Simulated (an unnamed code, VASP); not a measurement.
## One calculation of CuI, two programs

```
CELL_PARAMETERS angstrom
4.29746 0.00000 0.00000
0.00000 6.07752 0.00000
0.00000 0.00000 24.74364
ATOMIC_POSITIONS crystal
Cu 0.00000 0.06961 0.31045
Cu 0.50000 0.47485 0.36595
Cu 0.00000 0.98814 0.45699
Cu 0.50000 0.48814 0.54301
Cu 0.00000 0.97485 0.63405
Cu 0.50000 0.56961 0.68955
I 0.50000 0.24715 0.27711
I 0.00000 0.73169 0.37120
I 0.50000 0.23857 0.45585
I 0.00000 0.73857 0.54415
I 0.50000 0.23169 0.62880
I 0.00000 0.74715 0.72289
```

Alike in both runs: functional PBE; k mesh 6 × 4 × 1; occupations gaussian, width 0.03 eV; no spin polarisation.

The unnamed code relaxed the structure, and its values are those at the end. VASP's run is a single point on that final structure, the one shown.

|  | VASP | unnamed code |
| --- | --- | --- |
| version | VASP 6.6.1 | unnamed code |
| potentials or method | VASP PAW PBE potentials, release 64 (Cu, I), cutoff 520 eV | scalar-relativistic, plane waves, PAW |
| valence electrons in the cell | 108 | 216 |

VASP gave:

```
gap on the k mesh at the Fermi level (eV) : 1.48
least direct gap on the mesh (eV)         : 1.48
rms of the force components (eV/Å)        : 0.005
```

Task: What did the unnamed code give for the same quantities?

Result: gap on the k mesh at the Fermi level (eV): 1.46; least direct gap on the mesh (eV): 1.46; rms of the force components (eV/Å): 0.003.

With one functional, cell and mesh, what is left measures potentials, basis and numerics. VASP's potentials hold 108 valence electrons a cell and the unnamed code's 216, so a difference there can come from the potentials and not from the codes. The unnamed code's warnings: xc potential rough in thin density.

Neither program's run includes spin-orbit coupling.

Cost of the runs:

|  | unnamed code | VASP |
| --- | --- | --- |
| wall time | 180 s | not given |
| run on | 4 threads | 1 core |
| processor | Intel Xeon Platinum 8124M (Skylake/Cascade Lake) | Intel Xeon 8259CL |
| launch command | `dft run input.yaml --threads 4 --pin off --max-ram 10240MiB --backend cpu --events-out ev --progress --plain --runs-dir out` | `mpirun -np 1 vasp_std > vasp.out` |

Each time is that of a single run on a host shared with other jobs, which can slow it. The unnamed code's time covers its whole relaxation, of 7 steps. The unnamed code was a development build. These times show the scale of the cost.
